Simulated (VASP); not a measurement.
Zr: single point with PBE

Crystal: Zr.

```
Zr
1.0
    -1.75714    1.75714    1.75714
     1.75714   -1.75714    1.75714
     1.75714    1.75714   -1.75714
Zr
1
Direct
  0.00000 0.00000 0.00000
```

This cell differs from its parent crystal: volume scaled by 0.95.

* Program: VASP 6.6.1
* Task: single point
* Functional: PBE
* Potentials or basis: VASP PAW PBE potentials, release 64 (Zr_sv)
* Cutoff: 520 eV
* k mesh: 16 × 16 × 16
* Occupations: fermi-dirac, width 0.05 eV
* Spin: no spin polarisation

| Property | Result |
| --- | --- |
| Pressure | 4.9 GPa |
| Band gap on the k mesh | zero (band 6 reaches 10.66 eV, above the bottom of band 7 at 8.71 eV) |

Levels at points of the mesh, in eV from the Fermi level:
```
           k point  band 4  band 5  band 6  band 7  band 8  band 9
(0.00, 0.00, 0.00)  -25.75   -5.46    1.17    1.17    1.17    3.83
(0.50, 0.00, 0.00)  -25.76   -2.97   -0.78    1.92    3.86    4.58
(0.50, 0.50, 0.50)  -26.57   -2.82   -2.82    6.11    6.11    6.11
```

It took 40 s on 1 thread of Intel(R) Xeon(R) Platinum 8375C CPU @ 2.90GHz (Ice Lake), with other jobs on the host, peak memory 0.16 GiB.
